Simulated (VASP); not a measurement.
# TaAl5B (P4/mmm) in VASP: a series of runs

Runs on TaAl5B. Level: PBE. Tasks: single point.

Everything below comes from runs of VASP 6.6.1. Logs are shortened: lines on timing, memory, paths and dates and some standing lists are left out, and cuts for length are marked.

## 1. The cell of the first run

The structure is tetragonal, space group P4/mmm (No. 123). Conventional cell: a = 3.868 Å, b = 3.868 Å, c = 7.022 Å, α = 90.00°, β = 90.00°, γ = 90.00°. Within 3.6 Å of Ta (site symmetry 4/mmm) lie 12 Al at 2.74 to 2.87 Å and 2 B at 3.51 Å. Within 3.6 Å of Al (site symmetry 4/mmm) lie 4 Ta at 2.74 Å and 8 Al at 2.87 Å. Within 3.1 Å of Al (site symmetry 2mm) lie 2 B at 2.38 Å and 7 Al at 2.74 to 2.87 Å and 2 Ta at 2.87 Å. B (site symmetry 4/mmm) has 8 Al at 2.38 Å within 3.1 Å.

The cell was built from a structure type or drawn by symmetry, and may not be a known phase.

## 2. Single point, PBE

INCAR

```
PREC = Accurate ; ENCUT = 500
EDIFF = 1E-6 ; ISMEAR = 0
SIGMA = 0.2 ; LREAL = False
LASPH = True ; NELM = 120
ALGO = Normal ; ISIF = 2
LWAVE = False ; LCHARG = False
GGA = PE ; NBANDS = 24
GGA_COMPAT = False
```

KPOINTS

```
regular mesh
0
Gamma
  4 4 3
```

POSCAR

```
TaAl5B
1.0
    3.8684350405      0.0000000000      0.0000000000
    0.0000000000      3.8684350405      0.0000000000
    0.0000000000      0.0000000000      7.0217310386
Ta Al B
1 5 1
Direct
    0.0000000000      0.0000000000      0.0000000000
    0.5000000000      0.5000000000      0.0000000000
    0.0000000000      0.5000000000      0.3021447534
    0.5000000000      0.0000000000      0.3021447534
    0.0000000000      0.5000000000      0.6978552466
    0.5000000000      0.0000000000      0.6978552466
    0.0000000000      0.0000000000      0.5000000000
```

Potentials or basis: VASP PAW PBE potentials, release 64 (Ta_pv, Al, B).

Launch:

```bash
> cat potpaw_PBE.64/Ta_pv/POTCAR potpaw_PBE.64/Al/POTCAR potpaw_PBE.64/B/POTCAR > POTCAR
> mpirun -np 1 vasp_std > vasp.out
```

OUTCAR:

```text
PREC = Accurate
   ENCUT = 500
   EDIFF = 1E-6
   ISMEAR = 0
   LREAL = False
   LASPH = True
   NELM = 120
   ISIF = 2
   GGA = PE

 ion  position               nearest neighbor table
   1  0.000  0.000  0.000-   2 2.74   2 2.74   2 2.74   2 2.74   6 2.87   3 2.87   3 2.87   5 2.87
                             4 2.87   4 2.87   6 2.87   5 2.87
   2  0.500  0.500  0.000-   1 2.74   1 2.74   1 2.74   1 2.74   6 2.87   3 2.87   4 2.87   6 2.87
                             4 2.87   3 2.87   5 2.87   5 2.87
   3  0.000  0.500  0.302-   7 2.38   7 2.38   4 2.74   4 2.74   4 2.74   4 2.74   5 2.78   1 2.87
                             2 2.87   1 2.87   2 2.87
   4  0.500  0.000  0.302-   7 2.38   7 2.38   3 2.74   3 2.74   3 2.74   3 2.74   6 2.78   1 2.87
                             1 2.87   2 2.87   2 2.87
   5  0.000  0.500  0.698-   7 2.38   7 2.38   6 2.74   6 2.74   6 2.74   6 2.74   3 2.78   1 2.87
                             2 2.87   1 2.87   2 2.87
   6  0.500  0.000  0.698-   7 2.38   7 2.38   5 2.74   5 2.74   5 2.74   5 2.74   4 2.78   1 2.87
                             1 2.87   2 2.87   2 2.87
   7  0.000  0.000  0.500-   3 2.38   4 2.38   5 2.38   6 2.38   3 2.38   5 2.38   4 2.38   6 2.38

  LATTYP: Found a simple tetragonal cell.
 ALAT       =     3.8684350405
 C/A-ratio  =     1.8151347936

  Lattice vectors:

 A1 = (   3.8684350405,   0.0000000000,   0.0000000000)
 A2 = (   0.0000000000,   3.8684350405,   0.0000000000)
 A3 = (   0.0000000000,   0.0000000000,   7.0217310386)

Analysis of symmetry for initial positions (statically):
=====================================================================
 Subroutine PRICEL returns:
 Original cell was already a primitive cell.

 Routine SETGRP: Setting up the symmetry group for a
 simple tetragonal supercell.

 Subroutine GETGRP returns: Found 16 space group operations
 (whereof 16 operations were pure point group operations)
 out of a pool of 16 trial point group operations.

The static configuration has the point symmetry D_4h.

Analysis of symmetry for dynamics (positions and initial velocities):
=====================================================================
 Subroutine PRICEL returns:
 Original cell was already a primitive cell.

 Routine SETGRP: Setting up the symmetry group for a
 simple tetragonal supercell.

 Subroutine GETGRP returns: Found 16 space group operations
 (whereof 16 operations were pure point group operations)
 out of a pool of 16 trial point group operations.

The dynamic configuration has the point symmetry D_4h.

 Subroutine INISYM returns: Found 16 space group operations
 (whereof 16 operations are pure point group operations),
 and found     1 'primitive' translations

----------------------------------------------------------------------------------------

                                     Primitive cell

  volume of cell :     105.0787

  direct lattice vectors                    reciprocal lattice vectors
     3.868435041  0.000000000  0.000000000     0.258502467  0.000000000  0.000000000
     0.000000000  3.868435041  0.000000000     0.000000000  0.258502467  0.000000000
     0.000000000  0.000000000  7.021731039     0.000000000  0.000000000  0.142415025

  length of vectors
     3.868435041  3.868435041  7.021731039     0.258502467  0.258502467  0.142415025

  position of ions in fractional coordinates (direct lattice)
     0.000000000  0.000000000  0.000000000
     0.500000000  0.500000000  0.000000000
     0.000000000  0.500000000  0.302144753
     0.500000000  0.000000000  0.302144753
     0.000000000  0.500000000  0.697855247
     0.500000000  0.000000000  0.697855247
     0.000000000  0.000000000  0.500000000

  ion indices of the primitive-cell ions
   primitive index   ion index
                 1           1
                 2           2
                 3           3
                 4           4
                 5           5
                 6           6
                 7           7

----------------------------------------------------------------------------------------

 KPOINTS: regular mesh

Automatic generation of k-mesh.
 Grid dimensions read from file:
 generate k-points for:    4    4    3

 Generating k-lattice:

  Cartesian coordinates                     Fractional coordinates (reciprocal lattice)
     0.064625617  0.000000000  0.000000000     0.250000000  0.000000000  0.000000000
     0.000000000  0.064625617  0.000000000     0.000000000  0.250000000  0.000000000
     0.000000000  0.000000000  0.047471675     0.000000000  0.000000000  0.333333333

  Length of vectors
     0.064625617  0.064625617  0.047471675

  Shift w.r.t. Gamma in fractional coordinates (k-lattice)
     0.000000000  0.000000000  0.000000000

 Subroutine IBZKPT returns following result:
 ===========================================

 Found     12 irreducible k-points:

 Following reciprocal coordinates:
            Coordinates               Weight
  0.000000  0.000000  0.000000      1.000000
  0.250000  0.000000  0.000000      4.000000
  0.500000  0.000000  0.000000      2.000000
  0.250000  0.250000  0.000000      4.000000
  0.500000  0.250000  0.000000      4.000000
  0.500000  0.500000  0.000000      1.000000
  0.000000  0.000000  0.333333      2.000000
  0.250000  0.000000  0.333333      8.000000
  0.500000  0.000000  0.333333      4.000000
  0.250000  0.250000  0.333333      8.000000
  0.500000  0.250000  0.333333      8.000000
  0.500000  0.500000  0.333333      2.000000
   k-points           NKPTS =     12   k-points in BZ     NKDIM =     12   number of bands    NBANDS=     24
   number of dos      NEDOS =    301   number of ions     NIONS =      7
   total plane-waves  NPLWV =  42336
   dimension x,y,z NGX =    28 NGY =   28 NGZ =   54
   dimension x,y,z NGXF=    56 NGYF=   56 NGZF=  108
   ions per type =               1   5   1
   NGX,Y,Z   is equivalent  to a cutoff of  12.03, 12.03, 12.78 a.u.
   NGXF,Y,Z  is equivalent  to a cutoff of  24.07, 24.07, 25.57 a.u.
 SYSTEM =  unknown system
   PREC   = accura    normal or accurate (medium, high low for compatibility)
   ISTART =      0    job   : 0-new  1-cont  2-samecut
   ICHARG =      2    charge: 1-file 2-atom 10-const
   ISPIN  =      1    spin polarized calculation?
   LNONCOLLINEAR =      F non collinear calculations
   LSORBIT =      F    spin-orbit coupling
   LASPH  =      T    aspherical Exc in radial PAW
   ENCUT  =  500.0 eV  36.75 Ry    6.06 a.u.   7.05  7.05 12.80*2*pi/ulx,y,z
   NELM   =    120;   NELMIN=  2; NELMDL= -5     # of ELM steps
   EDIFF  = 0.1E-05   stopping-criterion for ELM
   LREAL  =      F    real-space projection
   EDIFFG = 0.1E-04   stopping-criterion for IOM
   NSW    =      0    number of steps for IOM
   IBRION =     -1    ionic relax: 0-MD 1-quasi-New 2-CG
   NFREE  =      0    steps in history (QN), initial steepest desc. (CG)
   ISIF   =      2    stress and relaxation
   ISYM   =      2    0-nonsym 1-usesym 2-fastsym
   POTIM  = 0.5000    time-step for ionic-motion
   TEBEG  =    0.0;   TEEND  =   0.0 temperature during run
   PSTRESS=    0.0 pullay stress
   NELECT =      29.0000    total number of electrons
   NUPDOWN=      -1.0000    fix difference up-down
   EMIN   =  10.00;   EMAX   =-10.00  energy-range for DOS
   EFERMI =   0.00;   METHOD = LEGACY
   ISMEAR =     0;   SIGMA  =   0.20  broadening in eV -4-tet -1-fermi 0-gaus
   EFERMI_NEDOS =   21; number of points for ismear=-14 and -15
   IALGO  =     38    algorithm
   IMIX   =      4    mixing-type and parameters
     AMIX     =   0.40;   BMIX     =  1.00
     AMIX_MAG =   1.60;   BMIX_MAG =  1.00
  volume/ion in A,a.u.               =      15.01       101.30
  Fermi-wavevector in a.u.,A,eV,Ry     =   1.065866  2.014194 15.457172  1.136070
  Thomas-Fermi vector in A             =   2.201431
   LORBIT       =      0    0 simple, 1 ext, 2 COOP (PROOUT), +10 PAW based schemes
   GGA     = PE    functional components
   LHFCALC =     F    Hartree Fock is set to
   AEXX    =    0.0000 exact exchange contribution
   IVDW    =     0    specifies the selected vdW correction
   LEPSILON=     F    determine dielectric tensor
   LRPA    =     F    only Hartree local field effects (RPA)
 non-spin polarized calculation
 Gauss-broadening in eV      SIGMA  =   0.20
  energy-cutoff  :      500.00
  volume of cell :      105.08
 maximum number of plane-waves:      2684
   NGX = 15   NGY = 15   NGZ = 25

 number of electron      29.0000001 magnetization

 Free energy of the ion-electron system (eV)
  ---------------------------------------------------
  ext. energy  EPLUGINS =         0.00000000
  ---------------------------------------------------
  free energy    TOTEN  =       -36.42960934 eV

  energy without entropy =      -36.36090396  energy(sigma->0) =      -36.39525665

 E-fermi :   7.7958     XC(G=0): -10.7973

 val. band max:        7.7943645271   @ k =   0.0000   0.0000   0.0000
 cond. band min:       7.8637775566   @ k =   0.2500   0.0000   0.3333
 fundamental gap:      0.0694130295
 Fermi energy:         7.7957557408

 k-point     1 :       0.0000    0.0000    0.0000
  band No.  band energies     occupation
      1     -26.6397      2.00000
      2     -26.6397      2.00000
      3     -26.5105      2.00000
      4      -3.8015      2.00000
      5      -0.7037      2.00000
      6      -0.5506      2.00000
[... 16 lines left out ...]
     23      12.2990      0.00000
     24      13.9286      0.00000

 k-point     2 :       0.2500    0.0000    0.0000
  band No.  band energies     occupation
      1     -26.6616      2.00000
      2     -26.6381      2.00000
      3     -26.5083      2.00000
      4      -3.2257      2.00000
      5      -0.1378      2.00000
      6      -0.0372      2.00000
[... 16 lines left out ...]
     23      12.1172      0.00000
     24      12.8356      0.00000
[... 241 lines left out ...]
     23      12.2315      0.00000
     24      13.2699      0.00000

 k-point    12 :       0.5000    0.5000    0.3333
  band No.  band energies     occupation
      1     -26.6777      2.00000
      2     -26.6777      2.00000
      3     -26.5020      2.00000
      4      -0.4079      2.00000
      5       1.1113      2.00000
      6       1.1113      2.00000
[... 16 lines left out ...]
     23      12.9039      0.00000
     24      13.1914      0.00000

------------------------ aborting loop because EDIFF is reached ----------------------------------------

  FORCE on cell =-STRESS in cart. coord.  units (eV):
  Direction    XX          YY          ZZ          XY          YZ          ZX
  --------------------------------------------------------------------------------------
  -------------------------------------------------------------------------------------
  Total       -0.2930541     -0.2930541     -0.3691147      0.0000000     -0.0000000      0.0000000
  in kB       -4.4683125     -4.4683125     -5.6280385      0.0000000     -0.0000000      0.0000000
  external PRESSURE =      -4.8548879 kB  Pullay stress =       0.0000000 kB

 VOLUME and BASIS-vectors are now :
 -----------------------------------------------------------------------------
  energy-cutoff  :      500.00
  volume of cell :      105.08
      direct lattice vectors                 reciprocal lattice vectors
     3.868435041  0.000000000  0.000000000     0.258502467  0.000000000  0.000000000
     0.000000000  3.868435041  0.000000000     0.000000000  0.258502467  0.000000000
     0.000000000  0.000000000  7.021731039     0.000000000  0.000000000  0.142415025

 POSITION                                       TOTAL-FORCE (eV/Angst)
 -----------------------------------------------------------------------------------
      0.00000      0.00000      0.00000         0.000000      0.000000      0.000000
      1.93422      1.93422      0.00000         0.000000      0.000000      0.000000
      0.00000      1.93422      2.12158         0.000000      0.000000     -0.005785
      1.93422      0.00000      2.12158         0.000000      0.000000     -0.005785
      0.00000      1.93422      4.90015        -0.000000     -0.000000      0.005785
      1.93422      0.00000      4.90015        -0.000000      0.000000      0.005785
      0.00000      0.00000      3.51087         0.000000      0.000000      0.000000
 -----------------------------------------------------------------------------------
    total drift:                               -0.000000     -0.000000     -0.000000

  FREE ENERGIE OF THE ION-ELECTRON SYSTEM (eV)
  ---------------------------------------------------
  free  energy   TOTEN  =       -36.4296093406 eV

  energy  without entropy=      -36.3609039581  energy(sigma->0) =      -36.39525665
```

Run time: 15 s. Hardware: 1 thread of Intel Xeon 6975P-C (Granite Rapids), shared host; peak memory 0.2 GiB.

Results:

```
Free energy            : -36.4296 eV
Pressure               : -0.5 GPa
Largest force          : 0.006 eV/Å
Band gap on the k mesh : zero (an odd number of electrons rules out a gap without spin polarisation)
```

Forces in eV/Å, atoms in the order of the input:
```
Ta   0.000  0.000  0.000
Al   0.000  0.000  0.000
Al   0.000  0.000 -0.006
Al   0.000  0.000 -0.006
Al   0.000  0.000  0.006
Al   0.000  0.000  0.006
B    0.000  0.000  0.000
```

Stress tensor (GPa, compression positive):
```
-0.45  0.00  0.00
 0.00 -0.45  0.00
 0.00  0.00 -0.56
```

Caveat: the k points lie up to 0.41 Å⁻¹ apart, too coarse for converged energies and pressures of a metal; spin-orbit coupling is left out, which moves the levels of the heavy elements.

(Part 1 of 3 ends here.)
